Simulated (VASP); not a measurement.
A run of VASP 6.6.1 is set up as follows.

INCAR

```
SYSTEM = AlN
ALGO     = Normal         ! electronic algorithm
EDIFF    = 1E-8           ! SCF threshold, eV
ENCUT    = 600            ! plane-wave cutoff, eV
GGA      = PE             ! functional
IBRION   = 6              ! ionic algorithm
ISIF     = 3              ! what is computed and relaxed
ISMEAR   = 0              ! smearing method
LASPH    = .True.         ! aspherical terms in the spheres
LCHARG   = .True.         ! write CHGCAR
LREAL    = .False.        ! projectors in reciprocal space
LWAVE    = .False.        ! write WAVECAR
NELM     = 100            ! most SCF steps
NFREE    = 2            
NSW      = 1              ! ionic steps
POTIM    = 0.015          ! step
PREC     = Accurate       ! precision mode
SIGMA    = 0.01           ! smearing width, eV
```

The input KPOINTS:

```
k-points
0
Gamma
  10 10 10
  0 0 0
```

Contents of POSCAR:

```
AlN
1.0
    0.0000000000      2.1330057111      2.1330057111
    2.1330057111      0.0000000000      2.1330057111
    2.1330057111      2.1330057111      0.0000000000
Al N
1 1
Direct
    0.0000000000      0.0000000000      0.0000000000
    0.7500000000      0.7500000000      0.7500000000
```

Potentials or basis: VASP PAW PBE potentials, release 64 (Al, N).

Launch:

```bash
$ cat potpaw_PBE.64/Al/POTCAR potpaw_PBE.64/N/POTCAR > POTCAR
$ mpirun -np 1 vasp_std > vasp.out
```

Predict the elastic constants C11, C12, C44.

355, 235, 196 GPa.

Predict the Voigt bulk modulus.

275 GPa.

Estimate the highest phonon frequency at Γ, LO-TO splitting left out.

728 cm⁻¹.

Clamped-ion elastic tensor (GPa):
```
355 235 235   0   0   0
235 355 235   0   0   0
235 235 355   0   0   0
  0   0   0 279   0   0
  0   0   0   0 279   0
  0   0   0   0   0 279
```

On the elastic constants: the cell is under a pressure of 21.7 GPa, the mean of the first three numbers on the first "in kB" line of OUTCAR. By convention, VASP's IBRION = 6 tables give the curvature of the energy in logarithmic strain, while the moduli and stability follow from the slopes of stress against strain. In a stressed cell the two differ by the pressure in the nine constants of the upper-left block (C11, C12, …, C33). So 21.7 GPa was added to those nine, and the others, such as C44, are unchanged. That makes C11 355 GPa in place of 333, and the Voigt bulk modulus 275 GPa in place of 253.

Caveat: the cell is under stress, which shifts elastic constants.

The PBE elastic-constant run behind this (2 atoms in its input) took 2.9 min of wall time on one MPI rank of Intel Xeon Platinum 8375C (Ice Lake). The host was shared with other jobs, which can slow a run.
